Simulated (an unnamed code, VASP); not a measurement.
# MnO in VASP and in the unnamed code

Contents of INCAR:

```
SYSTEM = MnO
PREC = Accurate
ENCUT = 520
EDIFF = 1E-8
ISMEAR = -1
SIGMA = 0.05
LREAL = .False.
LASPH = .True.
NELM = 150
ALGO = Normal
ISIF = 2
LWAVE = .False.
LCHARG = .False.
ISPIN = 2
MAGMOM = 4 0
LORBIT = 11
LMAXMIX = 4
GGA = PE
LEFG = .True.
NBANDS = 20
```

KPOINTS

```
Automatic mesh
0
Gamma
  16 16 16
  0 0 0
```

Contents of POSCAR:

```
MnO
1.0
    0.0000000000      2.2293821140      2.2293821140
    2.2293821140      0.0000000000      2.2293821140
    2.2293821140      2.2293821140      0.0000000000
Mn O
1 1
Direct
    0.0000000000      0.0000000000      0.0000000000
    0.5000000000      0.5000000000      0.5000000000
```

Input for the unnamed code:

```yaml
crystal:
  lattice:
    - [0.0, 2.229382114, 2.229382114]
    - [2.229382114, 0.0, 2.229382114]
    - [2.229382114, 2.229382114, 0.0]
  atoms:
    - { symbol: Mn, position: [0.0, 0.0, 0.0], spin: 4.0 }
    - { symbol: O, position: [0.5, 0.5, 0.5] }
magnetization:
  spin_polarized: true
kpoints:
  mp_grid: { grid: [16, 16, 16] }
scf:
  occupations: { method: fermi_dirac, width: 0.05 }
hamiltonian:
  xc: pbe
  pseudopotentials: { kind: paw }
output:
  forces: true
  stress: true
  eigenvalues: true
  efg: { contact_densities: true }
```

Change from the starting cell: volume scaled by 1.01, PAW files.

Alike in both runs: task electric field gradients; functional PBE; k mesh 16 × 16 × 16; occupations fermi-dirac, width 0.05 eV; collinear spin.

```csv
,VASP,unnamed code
version,VASP 6.6.1,unnamed code
potentials or method,"VASP PAW PBE potentials, release 64 (Mn_pv, O)","PAW with the unnamed code's default frozen-core files, scalar-relativistic"
plane-wave cutoff (eV),520,420
valence electrons in the cell,19,21
```

The unnamed code gave:

* pressure (GPa): -1.2
* net moment per atom (μB): 2.39
* size of the moment on the site where the two differ most (μB): 4.06

Problem. Estimate VASP's values.

Solution. Pressure (GPa): -1.0; net moment per atom (μB): 2.39; size of the moment on the site where the two differ most (μB): 4.34.

Site moments also hang on the region over which each program counts them. With one functional, cell and mesh, what is left measures potentials, basis and numerics. VASP's potentials hold 19 valence electrons a cell and the unnamed code's 21, so a difference there can come from the potentials and not from the codes.

Time and hardware:

- unnamed code: 7.6 s of wall time on 1 thread of an Intel Xeon Platinum 8488C (Sapphire Rapids), started by `dft run input.yaml --threads 1 --pin off --max-ram 3072MiB --backend cpu --events-out ev --progress --plain --runs-dir out`.

Each time is that of a single run on a shared host, so it is rough. A time includes anything else that the run computed. The unnamed code was a development build.
